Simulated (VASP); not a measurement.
# BeTe (F-43m) in VASP: a series of runs

The runs below take BeTe through elastic constants, with LDA.

Everything below comes from runs of VASP 6.6.1. Logs are shortened: lines on timing, memory, paths and dates and some standing lists are left out, and cuts for length are marked.

### Step 1. The cell of the first run

It takes space group F-43m (No. 216, cubic). The conventional cell has a = 5.252 Å, b = 5.252 Å, c = 5.252 Å, α = 90.00°, β = 90.00°, γ = 90.00°. Be (site symmetry -43m) has 4 Te at 2.27 Å within 3.0 Å. Te (site symmetry -43m) has 4 Be at 2.27 Å within 3.0 Å.

### Step 2. Elastic constants, LDA

The input, INCAR:

```
PREC = Accurate
ENCUT = 600
EDIFF = 1E-8
ISMEAR = 0
SIGMA = 0.01
LREAL = False
LASPH = True
NELM = 60
ALGO = Normal
ISIF = 3
LWAVE = False
LCHARG = False
IBRION = 6
NFREE = 2
POTIM = 0.015
NSW = 1
```

The input, KPOINTS:

```
regular mesh
0
Gamma
  8 8 8
```

The input, POSCAR:

```
BeTe
1.0
    0.0000000000      2.6258331409      2.6258331409
    2.6258331409      0.0000000000      2.6258331409
    2.6258331409      2.6258331409      0.0000000000
Be Te
1 1
Direct
    0.0000000000      0.0000000000      0.0000000000
    0.7500000000      0.7500000000      0.7500000000
```

Potentials or basis: VASP PAW LDA potentials, release 64 (Be, Te).

Command:

```bash
cat potpaw_LDA.64/Be/POTCAR potpaw_LDA.64/Te/POTCAR > POTCAR
mpirun -np 1 vasp_std > vasp.out
```

OUTCAR:

```text
PREC = Accurate
   ENCUT = 600
   EDIFF = 1E-8
   ISMEAR = 0
   LREAL = False
   LASPH = True
   NELM = 60
   ISIF = 3
   IBRION = 6
   NFREE = 2
   POTIM = 0.015
   NSW = 1

 ion  position               nearest neighbor table
   1  0.000  0.000  0.000-   2 2.27   2 2.27   2 2.27   2 2.27
   2  0.750  0.750  0.750-   1 2.27   1 2.27   1 2.27   1 2.27

  LATTYP: Found a face centered cubic cell.
 ALAT       =     5.2516662818

  Lattice vectors:

 A1 = (   0.0000000000,   2.6258331409,   2.6258331409)
 A2 = (   2.6258331409,   0.0000000000,   2.6258331409)
 A3 = (   2.6258331409,   2.6258331409,   0.0000000000)

Analysis of symmetry for initial positions (statically):
=====================================================================
 Subroutine PRICEL returns:
 Original cell was already a primitive cell.

 Routine SETGRP: Setting up the symmetry group for a
 face centered cubic supercell.

 Subroutine GETGRP returns: Found 24 space group operations
 (whereof 24 operations were pure point group operations)
 out of a pool of 48 trial point group operations.

The static configuration has the point symmetry T_d .

Analysis of symmetry for dynamics (positions and initial velocities):
=====================================================================
 Subroutine PRICEL returns:
 Original cell was already a primitive cell.

 Routine SETGRP: Setting up the symmetry group for a
 face centered cubic supercell.

 Subroutine GETGRP returns: Found 24 space group operations
 (whereof 24 operations were pure point group operations)
 out of a pool of 48 trial point group operations.

The dynamic configuration has the point symmetry T_d .

 Subroutine INISYM returns: Found 24 space group operations
 (whereof 24 operations are pure point group operations),
 and found     1 'primitive' translations

----------------------------------------------------------------------------------------

                                     Primitive cell

  volume of cell :      36.2102

  direct lattice vectors                    reciprocal lattice vectors
     0.000000000  2.625833141  2.625833141    -0.190415755  0.190415755  0.190415755
     2.625833141  0.000000000  2.625833141     0.190415755 -0.190415755  0.190415755
     2.625833141  2.625833141  0.000000000     0.190415755  0.190415755 -0.190415755

  length of vectors
     3.713488840  3.713488840  3.713488840     0.329809762  0.329809762  0.329809762

  position of ions in fractional coordinates (direct lattice)
     0.000000000  0.000000000  0.000000000
     0.750000000  0.750000000  0.750000000

  ion indices of the primitive-cell ions
   primitive index   ion index
                 1           1
                 2           2

----------------------------------------------------------------------------------------

 KPOINTS: regular mesh

Automatic generation of k-mesh.
 Grid dimensions read from file:
 generate k-points for:    8    8    8

 Generating k-lattice:

  Cartesian coordinates                     Fractional coordinates (reciprocal lattice)
    -0.023801969  0.023801969  0.023801969     0.125000000  0.000000000  0.000000000
     0.023801969 -0.023801969  0.023801969     0.000000000  0.125000000  0.000000000
     0.023801969  0.023801969 -0.023801969     0.000000000  0.000000000  0.125000000

  Length of vectors
     0.041226220  0.041226220  0.041226220

  Shift w.r.t. Gamma in fractional coordinates (k-lattice)
     0.000000000  0.000000000  0.000000000

 Subroutine IBZKPT returns following result:
 ===========================================

 Found     29 irreducible k-points:

 Following reciprocal coordinates:
            Coordinates               Weight
  0.000000  0.000000  0.000000      1.000000
  0.125000  0.000000  0.000000      8.000000
  0.250000  0.000000  0.000000      8.000000
  0.375000  0.000000  0.000000      8.000000
  0.500000  0.000000  0.000000      4.000000
  0.125000  0.125000  0.000000      6.000000
[... 16 lines left out ...]
  0.500000  0.250000  0.125000     48.000000
 -0.375000  0.250000  0.125000     24.000000
[... 34 lines left out ...]
   ISMEAR =     0;   SIGMA  =   0.01  broadening in eV -4-tet -1-fermi 0-gaus
   EFERMI_NEDOS =   21; number of points for ismear=-14 and -15
   IALGO  =     38    algorithm
   IMIX   =      4    mixing-type and parameters
     AMIX     =   0.40;   BMIX     =  1.00
     AMIX_MAG =   1.60;   BMIX_MAG =  1.00
  volume/ion in A,a.u.               =      18.11       122.18
  Fermi-wavevector in a.u.,A,eV,Ry     =   0.989679  1.870222 13.326425  0.979465
  Thomas-Fermi vector in A             =   2.121295
   LORBIT       =      0    0 simple, 1 ext, 2 COOP (PROOUT), +10 PAW based schemes
   GGA     = CA    functional components
   LHFCALC =     F    Hartree Fock is set to
   AEXX    =    0.0000 exact exchange contribution
   IVDW    =     0    specifies the selected vdW correction
   LEPSILON=     F    determine dielectric tensor
   LRPA    =     F    only Hartree local field effects (RPA)
 finite differences with symmetry
 non-spin polarized calculation
 Gauss-broadening in eV      SIGMA  =   0.01
  energy-cutoff  :      600.00
  volume of cell :       36.21
 maximum number of plane-waves:      1243
 NGX is ok and might be reduce to    30
   NGX = 15   NGY = 15   NGZ = 15

--------------------------------------- Ionic step        1  -------------------------------------------

 number of electron       8.0000000 magnetization

 Free energy of the ion-electron system (eV)
  ---------------------------------------------------
  ext. energy  EPLUGINS =         0.00000000
  ---------------------------------------------------
  free energy    TOTEN  =        -8.44093480 eV

  energy without entropy =       -8.44093480  energy(sigma->0) =       -8.44093480

------------------------ aborting loop because EDIFF is reached ----------------------------------------

  FORCE on cell =-STRESS in cart. coord.  units (eV):
  Direction    XX          YY          ZZ          XY          YZ          ZX
  --------------------------------------------------------------------------------------
  -------------------------------------------------------------------------------------
  Total        3.5000229      3.5000229      3.5000229     -0.0000000     -0.0000000     -0.0000000
  in kB      154.8638650    154.8638650    154.8638650     -0.0000000     -0.0000000     -0.0000000
  external PRESSURE =     154.8638650 kB  Pullay stress =       0.0000000 kB
[... 89 lines left out ...]
  FREE ENERGIE OF THE ION-ELECTRON SYSTEM (eV)
  ---------------------------------------------------
  free  energy   TOTEN  =        -8.3841552752 eV

  energy  without entropy=       -8.3841552752  energy(sigma->0) =       -8.38415528

[... ionic steps 4 to 14 ...]

--------------------------------------- Ionic step       15  -------------------------------------------

 number of electron       8.0000000 magnetization

------------------------ aborting loop because EDIFF is reached ----------------------------------------
[... 67 lines left out ...]
--------------------------------------- Ionic step       17  -------------------------------------------

 number of electron       8.0000000 magnetization

 Free energy of the ion-electron system (eV)
  ---------------------------------------------------
  ext. energy  EPLUGINS =         0.00000000
  ---------------------------------------------------
  free energy    TOTEN  =        -8.43967920 eV

  energy without entropy =       -8.43967920  energy(sigma->0) =       -8.43967920

 E-fermi :   7.6738     XC(G=0): -10.1048

 val. band max:        7.6343435908   @ k =   0.0000   0.0000   0.0000
 cond. band min:       8.8754746798   @ k =   0.5000   0.5000   0.0000
 fundamental gap:      1.2411310890
 Fermi energy:         7.6738179944

 k-point     1 :       0.0000    0.0000    0.0000
  band No.  band energies     occupation
      1      -6.3202      2.00000
      2       7.5177      2.00000
      3       7.5773      2.00000
      4       7.6343      2.00000
      5      10.8851      0.00000
      6      10.9233      0.00000
      7      10.9641      0.00000
      8      12.9650      0.00000
[... 243 lines left out ...]
 k-point    24 :      -0.3750    0.2500    0.1250
  band No.  band energies     occupation
      1      -4.0510      2.00000
      2       1.1041      2.00000
      3       3.8752      2.00000
      4       4.9471      2.00000
      5      11.4697      0.00000
      6      12.2251      0.00000
      7      14.8538      0.00000
      8      15.8941      0.00000

 [... further k-points ...]

------------------------ aborting loop because EDIFF is reached ----------------------------------------

  FORCE on cell =-STRESS in cart. coord.  units (eV):
  Direction    XX          YY          ZZ          XY          YZ          ZX
  --------------------------------------------------------------------------------------
  -------------------------------------------------------------------------------------
  Total        3.5000896      3.5036175      3.5036175      0.0000000     -0.1659961      0.0000000
  in kB      154.8668183    155.0229150    155.0229150      0.0000000     -7.3447535      0.0000000
  external PRESSURE =     154.9708827 kB  Pullay stress =       0.0000000 kB
[... 17 lines left out ...]
  FREE ENERGIE OF THE ION-ELECTRON SYSTEM (eV)
  ---------------------------------------------------
  free  energy   TOTEN  =        -8.4396792038 eV

  energy  without entropy=       -8.4396792038  energy(sigma->0) =       -8.43967920

 INTERNAL STRAIN TENSORS FROM STRAINED CELLS
 ============================================

 INTERNAL STRAIN TENSOR FOR ION    1 for displacements in x,y,z  (eV/Angst):
          X           Y           Z          XY          YZ          ZX
  --------------------------------------------------------------------------------
  x     0.00000    -0.00000     0.00000     0.00000   -11.06246     0.00000
  y     0.00000    -0.00000     0.00000     0.00000     0.00000   -11.06250
  z     0.00000    -0.00000     0.00000   -11.06201     0.00000     0.00000

 INTERNAL STRAIN TENSORS FROM DISPLACED ATOMS
 ============================================

 INTERNAL STRAIN TENSOR FOR ION    1 for displacements in x,y,z  (eV/Angst):
          X           Y           Z          XY          YZ          ZX
  --------------------------------------------------------------------------------
  x     0.00000     0.00000     0.00000     0.00000   -11.06699     0.00000
  y     0.00000     0.00000     0.00000     0.00000     0.00000   -11.06699
  z     0.00000     0.00000     0.00000   -11.06699     0.00000     0.00000

 INTERNAL STRAIN TENSOR FOR ION    2 for displacements in x,y,z  (eV/Angst):
          X           Y           Z          XY          YZ          ZX
  --------------------------------------------------------------------------------
  x     0.00000    -0.00000    -0.00000     0.00000    11.05874     0.00000
  y     0.00000     0.00000     0.00000     0.00000     0.00000    11.05874
  z    -0.00000    -0.00000     0.00000    11.05874     0.00000     0.00000

 Eigenvectors and eigenvalues of the dynamical matrix
 ----------------------------------------------------

   1 f  =   18.000737 THz   113.101965 2PiTHz  600.439950 cm-1    74.445032 meV
             X         Y         Z           dx          dy          dz
      0.000000  0.000000  0.000000    -0.966452    0.000000    0.000000
      3.938750  3.938750  3.938750     0.256849    0.000000    0.000000
[... 21 lines left out ...]
   6 f/i=    0.000125 THz     0.000783 2PiTHz    0.004159 cm-1     0.000516 meV
             X         Y         Z           dx          dy          dz
      0.000000  0.000000  0.000000     0.000000    0.255158    0.029420
      3.938750  3.938750  3.938750     0.000000    0.960091    0.110701

--------------------------------------------------------------------------------------------------------

 ELASTIC MODULI CONTR FROM IONIC RELAXATION (kBar)
 Direction    XX          YY          ZZ          XY          YZ          ZX
 --------------------------------------------------------------------------------
 XX          -0.0000     -0.0000     -0.0000      0.0000      0.0000      0.0000
 YY          -0.0000     -0.0000     -0.0000      0.0000      0.0000      0.0000
 ZZ          -0.0000     -0.0000     -0.0000      0.0000      0.0000      0.0000
 XY           0.0000      0.0000      0.0000   -485.1969      0.0000     -0.0000
 YZ           0.0000      0.0000      0.0000      0.0000   -485.1969      0.0000
 ZX           0.0000      0.0000      0.0000     -0.0000      0.0000   -485.1969
 --------------------------------------------------------------------------------

 TOTAL ELASTIC MODULI (kBar)
 Direction    XX          YY          ZZ          XY          YZ          ZX
 --------------------------------------------------------------------------------
 XX        1507.4709    819.2850    819.2850     -0.0000      0.0000     -0.0000
 YY         819.2850   1507.4709    819.2850     -0.0000      0.0000      0.0000
 ZZ         819.2850    819.2850   1507.4709     -0.0000      0.0000     -0.0000
 XY          -0.0000     -0.0000     -0.0000    660.0194      0.0000     -0.0000
 YZ           0.0000      0.0000      0.0000      0.0000    660.0194      0.0000
 ZX          -0.0000      0.0000     -0.0000     -0.0000      0.0000    660.0194
 --------------------------------------------------------------------------------
```

Run time: 2.8 min. Hardware: 1 thread of Intel Xeon 6975P-C (Granite Rapids), shared host; peak memory 0.24 GiB.

What came out:

* Elastic constants C11, C12, C44: 166, 97, 66 GPa
* Voigt bulk modulus: 120 GPa
* Highest phonon frequency at Γ, LO-TO splitting left out: 600 cm⁻¹

Phonon frequencies in cm⁻¹ (negative: imaginary):
| q point | frequencies |
| --- | --- |
| (0.000, 0.000, 0.000) | 0 0 0 600 600 600 |

Elastic tensor in Voigt notation (GPa, in the Cartesian axes of the cell as first typed):
```
166  97  97   0   0   0
 97 166  97   0   0   0
 97  97 166   0   0   0
  0   0   0  66   0   0
  0   0   0   0  66   0
  0   0   0   0   0  66
```

Clamped-ion elastic tensor (GPa):
```
166  97  97   0   0   0
 97 166  97   0   0   0
 97  97 166   0   0   0
  0   0   0 115   0   0
  0   0   0   0 115   0
  0   0   0   0   0 115
```

Pressure term: the cell is under a pressure of 15.5 GPa, the mean of the first three numbers on the first "in kB" line of OUTCAR. By the convention of its IBRION = 6 tables, VASP leaves the pressure out of the nine constants of the upper-left block (C11, C12, …, C33). The slopes of stress against strain, which give the moduli and decide stability, include it. So 15.5 GPa was added to those nine, and the others, such as C44, are unchanged. That makes C11 166 GPa in place of 151, and the Voigt bulk modulus 120 GPa in place of 105. The table in the OUTCAR excerpt is as VASP printed it.

Caveat: the cell is under stress, which shifts elastic constants; spin-orbit coupling is left out, which moves the levels of the heavy elements.

### Step 3. Elastic constants, LDA

This run uses another cell than the first one, of 18.95 Å³/atom, 1.047 times its volume.

The input, INCAR:

```
SYSTEM = BeTe
ALGO = Normal ; EDIFF = 1E-8
ENCUT = 600 ; GGA = CA
IBRION = 6 ; ISIF = 3
ISMEAR = 0 ; LASPH = .TRUE.
LCHARG = .FALSE. ; LREAL = .FALSE.
LWAVE = .FALSE. ; NBANDS = 11
NELM = 80 ; NFREE = 2
NSW = 1 ; POTIM = 0.015
PREC = Accurate ; SIGMA = 0.01
```

The input, KPOINTS:

```
k-points
0
G
  8 8 8
  0 0 0
```

The input, POSCAR:

```
BeTe
1.0
    0.0000000000      2.6660558357      2.6660558357
    2.6660558357      0.0000000000      2.6660558357
    2.6660558357      2.6660558357      0.0000000000
Be Te
1 1
Direct
    0.0000000000      0.0000000000      0.0000000000
    0.7500000000      0.7500000000      0.7500000000
```

Potentials or basis: VASP PAW LDA potentials, release 64 (Be, Te).

Command:

```bash
cat potpaw_LDA.64/Be/POTCAR potpaw_LDA.64/Te/POTCAR > POTCAR
mpirun -np 1 vasp_std > vasp.out
```

Wall time 3.5 min (1 thread of Intel Xeon 6975P-C (Granite Rapids), shared host); peak memory 0.27 GiB.

The run converged. Its results:

```
Elastic constants C11, C12, C44                         : 148, 80, 63 GPa
Voigt bulk modulus                                      : 103 GPa
Highest phonon frequency at Γ, LO-TO splitting left out : 568 cm⁻¹
```

Phonon frequencies in cm⁻¹ (negative: imaginary):
```tsv
q point	frequencies
(0.000, 0.000, 0.000)	0 0 0 568 568 568
```

Elastic tensor in Voigt notation (GPa, in the Cartesian axes of the cell as first typed):
```
148  80  80   0   0   0
 80 148  80   0   0   0
 80  80 148   0   0   0
  0   0   0  63   0   0
  0   0   0   0  63   0
  0   0   0   0   0  63
```

Clamped-ion elastic tensor (GPa):
```
148  80  80   0   0   0
 80 148  80   0   0   0
 80  80 148   0   0   0
  0   0   0 100   0   0
  0   0   0   0 100   0
  0   0   0   0   0 100
```

Pressure term: here the cell is under a pressure of 10.4 GPa, so 10.4 GPa was added to the nine constants of the upper-left block (C11, C12, …, C33). That makes C11 148 GPa in place of 137, and the Voigt bulk modulus 103 GPa in place of 92.

Caveat: the cell is under stress, which shifts elastic constants; spin-orbit coupling is left out, which moves the levels of the heavy elements.
